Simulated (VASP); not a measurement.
# Te2Mo (P6_3/mmc) in VASP: relaxation of cell and atoms with PBE

Aim: the relaxation of cell and atoms of Te2Mo with PBE.

Program: VASP 6.6.1. These are calculated values, not measurements. Logs are shortened: lines on timing, memory, paths and dates and some standing lists are left out, and cuts for length are marked.

## 1. The cell of the first run

The structure is hexagonal, space group P6_3/mmc (No. 194). Conventional cell: a = 3.566 Å, b = 3.566 Å, c = 14.648 Å, α = 90.00°, β = 90.00°, γ = 120.00°. Te (site symmetry 3m) has 3 Mo at 2.73 Å and 7 Te at 3.57 to 3.58 Å within 3.6 Å. Within 3.6 Å of Mo (site symmetry -6m2) lie 6 Te at 2.73 Å and 6 Mo at 3.57 Å.

## 2. Relaxation of cell and atoms, PBE

File INCAR:

```
SYSTEM = Te2Mo
  PREC = Accurate
  ENCUT = 600
  EDIFF = 1E-6
  ISMEAR = 0
  SIGMA = 0.02
  LREAL = .False.
  LASPH = .True.
  NELM = 80
  ALGO = Normal
  ISIF = 3
  LWAVE = .False.
  LCHARG = .False.
  GGA = PE
  IBRION = 2
  NSW = 100
  EDIFFG = -0.005
```

File KPOINTS:

```
Automatic mesh
0
Gamma
  12 12 2
  0 0 0
```

File POSCAR:

```
Te2Mo
1.0
    3.5656545600      0.0000000000      0.0000000000
   -1.7828272800      3.0879474300      0.0000000000
    0.0000000000      0.0000000000     14.6477784100
Te Mo
4 2
Direct
    0.3333333300      0.6666666700      0.6278226900
    0.6666666700      0.3333333300      0.1278226900
    0.6666666700      0.3333333300      0.3721773100
    0.3333333300      0.6666666700      0.8721773100
    0.3333333300      0.6666666700      0.2500000000
    0.6666666700      0.3333333300      0.7500000000
```

Potentials or basis: VASP PAW PBE potentials, release 64 (Te, Mo_sv).

The run is started by

```console
> cat potpaw_PBE.64/Te/POTCAR potpaw_PBE.64/Mo_sv/POTCAR > POTCAR
> mpirun -np 1 vasp_std > vasp.out
```

OUTCAR:

```text
SYSTEM = Te2Mo
   PREC = Accurate
   ENCUT = 600
   EDIFF = 1E-6
   ISMEAR = 0
   LREAL = .False.
   LASPH = .True.
   NELM = 80
   ISIF = 3
   GGA = PE
   IBRION = 2
   NSW = 100
   EDIFFG = -0.005

 ion  position               nearest neighbor table
   1  0.333  0.667  0.628-   6 2.73   6 2.73   6 2.73   4 3.58
   2  0.667  0.333  0.128-   5 2.73   5 2.73   5 2.73   3 3.58
   3  0.667  0.333  0.372-   5 2.73   5 2.73   5 2.73   2 3.58
   4  0.333  0.667  0.872-   6 2.73   6 2.73   6 2.73   1 3.58
   5  0.333  0.667  0.250-   2 2.73   3 2.73   2 2.73   3 2.73   2 2.73   3 2.73
   6  0.667  0.333  0.750-   1 2.73   4 2.73   1 2.73   4 2.73   1 2.73   4 2.73

  LATTYP: Found a hexagonal cell.
 ALAT       =     3.5656545600
 C/A-ratio  =     4.1080194852

  Lattice vectors:

 A1 = (   3.5656545600,   0.0000000000,   0.0000000000)
 A2 = (  -1.7828272800,   3.0879474300,   0.0000000000)
 A3 = (   0.0000000000,   0.0000000000,  14.6477784100)

Analysis of symmetry for initial positions (statically):
=====================================================================
 Subroutine PRICEL returns:
 Original cell was already a primitive cell.

 Routine SETGRP: Setting up the symmetry group for a
 hexagonal supercell.

 Subroutine GETGRP returns: Found 24 space group operations
 (whereof 12 operations were pure point group operations)
 out of a pool of 24 trial point group operations.

The static configuration has the point symmetry D_3d.
 The point group associated with its full space group is D_6h.

Analysis of symmetry for dynamics (positions and initial velocities):
=====================================================================
 Subroutine PRICEL returns:
 Original cell was already a primitive cell.

 Routine SETGRP: Setting up the symmetry group for a
 hexagonal supercell.

 Subroutine GETGRP returns: Found 24 space group operations
 (whereof 12 operations were pure point group operations)
 out of a pool of 24 trial point group operations.

The dynamic configuration has the point symmetry D_3d.
 The point group associated with its full space group is D_6h.

 Subroutine INISYM returns: Found 24 space group operations
 (whereof 12 operations are pure point group operations),
 and found     1 'primitive' translations

----------------------------------------------------------------------------------------

                                     Primitive cell

  volume of cell :     161.2802

  direct lattice vectors                    reciprocal lattice vectors
     3.565654560  0.000000000  0.000000000     0.280453416  0.161919855  0.000000000
    -1.782827280  3.087947430  0.000000000     0.000000000  0.323839710  0.000000000
     0.000000000  0.000000000 14.647778410     0.000000000  0.000000000  0.068269738

  length of vectors
     3.565654560  3.565654560 14.647778410     0.323839710  0.323839710  0.068269738

  position of ions in fractional coordinates (direct lattice)
     0.333333330  0.666666670  0.627822690
     0.666666670  0.333333330  0.127822690
     0.666666670  0.333333330  0.372177310
     0.333333330  0.666666670  0.872177310
     0.333333330  0.666666670  0.250000000
     0.666666670  0.333333330  0.750000000

  ion indices of the primitive-cell ions
   primitive index   ion index
                 1           1
                 2           2
                 3           3
                 4           4
                 5           5
                 6           6

----------------------------------------------------------------------------------------

 KPOINTS: Automatic mesh

Automatic generation of k-mesh.
 Grid dimensions read from file:
 generate k-points for:   12   12    2

 Generating k-lattice:

  Cartesian coordinates                     Fractional coordinates (reciprocal lattice)
     0.023371118  0.013493321  0.000000000     0.083333333  0.000000000  0.000000000
     0.000000000  0.026986642  0.000000000     0.000000000  0.083333333  0.000000000
     0.000000000  0.000000000  0.034134869     0.000000000  0.000000000  0.500000000

  Length of vectors
     0.026986642  0.026986642  0.034134869

  Shift w.r.t. Gamma in fractional coordinates (k-lattice)
     0.000000000  0.000000000  0.000000000

 Subroutine IBZKPT returns following result:
 ===========================================

 Found     38 irreducible k-points:

 Following reciprocal coordinates:
            Coordinates               Weight
  0.000000  0.000000  0.000000      1.000000
  0.083333  0.000000  0.000000      6.000000
  0.166667  0.000000  0.000000      6.000000
  0.250000  0.000000  0.000000      6.000000
  0.333333  0.000000  0.000000      6.000000
  0.416667  0.000000  0.000000      6.000000
[... 16 lines left out ...]
  0.250000  0.000000  0.500000      6.000000
  0.333333  0.000000  0.500000      6.000000
 [... further k-points ...]
   k-points           NKPTS =     38   k-points in BZ     NKDIM =     38   number of bands    NBANDS=     31
   number of dos      NEDOS =    301   number of ions     NIONS =      6
   total plane-waves  NPLWV =  94080
   dimension x,y,z NGX =    28 NGY =   28 NGZ =  120
   dimension x,y,z NGXF=    56 NGYF=   56 NGZF=  240
   ions per type =               4   2
   NGX,Y,Z   is equivalent  to a cutoff of  13.05, 13.05, 13.62 a.u.
   NGXF,Y,Z  is equivalent  to a cutoff of  26.11, 26.11, 27.24 a.u.
 SYSTEM =  Te2Mo
   PREC   = accura    normal or accurate (medium, high low for compatibility)
   ISTART =      0    job   : 0-new  1-cont  2-samecut
   ICHARG =      2    charge: 1-file 2-atom 10-const
   ISPIN  =      1    spin polarized calculation?
   LNONCOLLINEAR =      F non collinear calculations
   LSORBIT =      F    spin-orbit coupling
   LASPH  =      T    aspherical Exc in radial PAW
   ENCUT  =  600.0 eV  44.10 Ry    6.64 a.u.   7.12  7.12 29.26*2*pi/ulx,y,z
   NELM   =     80;   NELMIN=  2; NELMDL= -5     # of ELM steps
   EDIFF  = 0.1E-05   stopping-criterion for ELM
   LREAL  =      F    real-space projection
   EDIFFG = -.5E-02   stopping-criterion for IOM
   NSW    =    100    number of steps for IOM
   IBRION =      2    ionic relax: 0-MD 1-quasi-New 2-CG
   NFREE  =      1    steps in history (QN), initial steepest desc. (CG)
   ISIF   =      3    stress and relaxation
   ISYM   =      2    0-nonsym 1-usesym 2-fastsym
   POTIM  = 0.5000    time-step for ionic-motion
   TEBEG  =    0.0;   TEEND  =   0.0 temperature during run
   PSTRESS=    0.0 pullay stress
   NELECT =      52.0000    total number of electrons
   NUPDOWN=      -1.0000    fix difference up-down
   EMIN   =  10.00;   EMAX   =-10.00  energy-range for DOS
   EFERMI =   0.00;   METHOD = LEGACY
   ISMEAR =     0;   SIGMA  =   0.02  broadening in eV -4-tet -1-fermi 0-gaus
   EFERMI_NEDOS =   21; number of points for ismear=-14 and -15
   IALGO  =     38    algorithm
   IMIX   =      4    mixing-type and parameters
     AMIX     =   0.40;   BMIX     =  1.00
     AMIX_MAG =   1.60;   BMIX_MAG =  1.00
  volume/ion in A,a.u.               =      26.88       181.40
  Fermi-wavevector in a.u.,A,eV,Ry     =   1.122576  2.121360 17.145738  1.260176
  Thomas-Fermi vector in A             =   2.259237
   LORBIT       =      0    0 simple, 1 ext, 2 COOP (PROOUT), +10 PAW based schemes
   GGA     = PE    functional components
   LHFCALC =     F    Hartree Fock is set to
   AEXX    =    0.0000 exact exchange contribution
   IVDW    =     0    specifies the selected vdW correction
   LEPSILON=     F    determine dielectric tensor
   LRPA    =     F    only Hartree local field effects (RPA)
 conjugate gradient relaxation of ions
 non-spin polarized calculation
 Gauss-broadening in eV      SIGMA  =   0.02
  energy-cutoff  :      600.00
  volume of cell :      161.28
 maximum number of plane-waves:      5433
   NGX = 15   NGY = 15   NGZ = 59

--------------------------------------- Ionic step        1  -------------------------------------------

 number of electron      51.9999999 magnetization

 Free energy of the ion-electron system (eV)
  ---------------------------------------------------
  ext. energy  EPLUGINS =         0.00000000
  ---------------------------------------------------
  free energy    TOTEN  =       -36.06069051 eV

  energy without entropy =      -36.06069051  energy(sigma->0) =      -36.06069051

------------------------ aborting loop because EDIFF is reached ----------------------------------------

  FORCE on cell =-STRESS in cart. coord.  units (eV):
  Direction    XX          YY          ZZ          XY          YZ          ZX
  --------------------------------------------------------------------------------------
  -------------------------------------------------------------------------------------
  Total        0.2154595      0.2154595      1.7654728     -0.0000000      0.0000000      0.0000000
  in kB        2.1404021      2.1404021     17.5384290     -0.0000000      0.0000000      0.0000000
  external PRESSURE =       7.2730777 kB  Pullay stress =       0.0000000 kB
[... 101 lines left out ...]
  FREE ENERGIE OF THE ION-ELECTRON SYSTEM (eV)
  ---------------------------------------------------
  free  energy   TOTEN  =       -36.0680495689 eV

  energy  without entropy=      -36.0680495689  energy(sigma->0) =      -36.06804957

[... ionic steps 4 to 12 ...]

--------------------------------------- Ionic step       13  -------------------------------------------

 number of electron      52.0000000 magnetization

------------------------ aborting loop because EDIFF is reached ----------------------------------------
[... 75 lines left out ...]
--------------------------------------- Ionic step       15  -------------------------------------------

 number of electron      52.0000000 magnetization

 Free energy of the ion-electron system (eV)
  ---------------------------------------------------
  ext. energy  EPLUGINS =         0.00000000
  ---------------------------------------------------
  free energy    TOTEN  =       -36.07394802 eV

  energy without entropy =      -36.07394802  energy(sigma->0) =      -36.07394802

 E-fermi :   6.8771     XC(G=0):  -9.7556

 val. band max:        6.6818571423   @ k =   0.3333   0.3333   0.0000
 cond. band min:       7.6918384779   @ k =   0.2500   0.1667   0.0000
 fundamental gap:      1.0099813355
 Fermi energy:         6.8771445664

 k-point     1 :       0.0000    0.0000    0.0000
  band No.  band energies     occupation
      1     -54.0511      2.00000
      2     -54.0511      2.00000
      3     -28.1969      2.00000
      4     -28.1969      2.00000
      5     -28.0935      2.00000
      6     -28.0935      2.00000
[... 805 lines left out ...]
     30       8.3587      0.00000
     31       9.3484      0.00000

 [... further k-points ...]

------------------------ aborting loop because EDIFF is reached ----------------------------------------

  FORCE on cell =-STRESS in cart. coord.  units (eV):
  Direction    XX          YY          ZZ          XY          YZ          ZX
  --------------------------------------------------------------------------------------
  -------------------------------------------------------------------------------------
  Total       -0.0049827     -0.0049827     -0.0032733     -0.0000000     -0.0000000     -0.0000000
  in kB       -0.0477254     -0.0477254     -0.0313519     -0.0000000     -0.0000000     -0.0000000
  external PRESSURE =      -0.0422675 kB  Pullay stress =       0.0000000 kB
[... 21 lines left out ...]
  FREE ENERGIE OF THE ION-ELECTRON SYSTEM (eV)
  ---------------------------------------------------
  free  energy   TOTEN  =       -36.0739480235 eV

  energy  without entropy=      -36.0739480235  energy(sigma->0) =      -36.07394802

 reached required accuracy - stopping structural energy minimisation
```

Run time: 36 min. Hardware: 1 thread of Intel Xeon Platinum 8259CL at 2.50GHz (Skylake/Cascade Lake), shared host; peak memory 0.45 GiB.

What came out:

```yaml
Free_energy: -36.0739 eV
Relaxed_volume: 27.88 Å³/atom
Relaxed_cell: a = 3.555 Å, b = 3.555 Å, c = 15.281 Å, α = 90.00°, β = 90.00°, γ = 120.00°
Space_group_after_relaxing_to_0.1_Å: P6_3/mmc (No. 194)
Energy_gained_by_relaxing: 2.2 meV/atom
Ionic_steps: 15
Pressure_after_relaxing: 0.0 GPa
Band_gap_on_the_k_mesh: 1.01 eV (least direct gap 1.03 eV)
```

Forces on the atoms (eV/Å):
```
Te   0.000  0.000 -0.003
Te   0.000  0.000 -0.003
Te   0.000  0.000  0.003
Te   0.000  0.000  0.003
Mo   0.000  0.000  0.000
Mo   0.000  0.000  0.000
```

The path:
| step | energy change (eV) | largest force (eV/Å) | pressure (GPa) | volume (Å³) |
| --- | --- | --- | --- | --- |
| 1 | 0.0000 | 0.2011 | 0.73 | 161.28 |
| 2 | 0.0044 | 0.2851 | -1.45 | 164.14 |
| 3 | -0.0074 | 0.0191 | -0.26 | 162.53 |
| 4 | -0.0093 | 0.0282 | -0.02 | 161.92 |
| 5 | -0.0094 | 0.0304 | 0.05 | 161.78 |
| 6 | -0.0094 | 0.0303 | 0.05 | 161.80 |
| 7 | -0.0094 | 0.0293 | 0.01 | 161.86 |
| 8 | -0.0094 | 0.0299 | 0.04 | 161.82 |
| 9 | -0.0096 | 0.0289 | 0.04 | 161.93 |
| 10 | -0.0102 | 0.0262 | 0.03 | 162.27 |
| 11 | -0.0111 | 0.0204 | 0.03 | 162.95 |
| 12 | -0.0125 | 0.0081 | 0.04 | 164.31 |
| 13 | -0.0132 | 0.0218 | 0.11 | 167.03 |
| 14 | -0.0121 | 0.0751 | -0.41 | 168.27 |
| 15 | -0.0133 | 0.0027 | 0.00 | 167.27 |

Final structure:
```xyz
6
Lattice="3.5552 0.0000 0.0000 -1.7776 3.0789 0.0000 0.0000 0.0000 15.2813" Properties=species:S:1:pos:R:3 pbc="T T T"
Te    0.0000    2.0526    9.6517
Te    1.7776    1.0263    2.0111
Te    1.7776    1.0263    5.6296
Te    0.0000    2.0526   13.2702
Mo    0.0000    2.0526    3.8203
Mo    1.7776    1.0263   11.4610
```

Caveat: spin-orbit coupling is left out, which moves the levels of the heavy elements; this functional lacks dispersion, which binds layers or chains, so the pressure and a relaxed spacing across them are unreliable. A k mesh can miss the band edges.
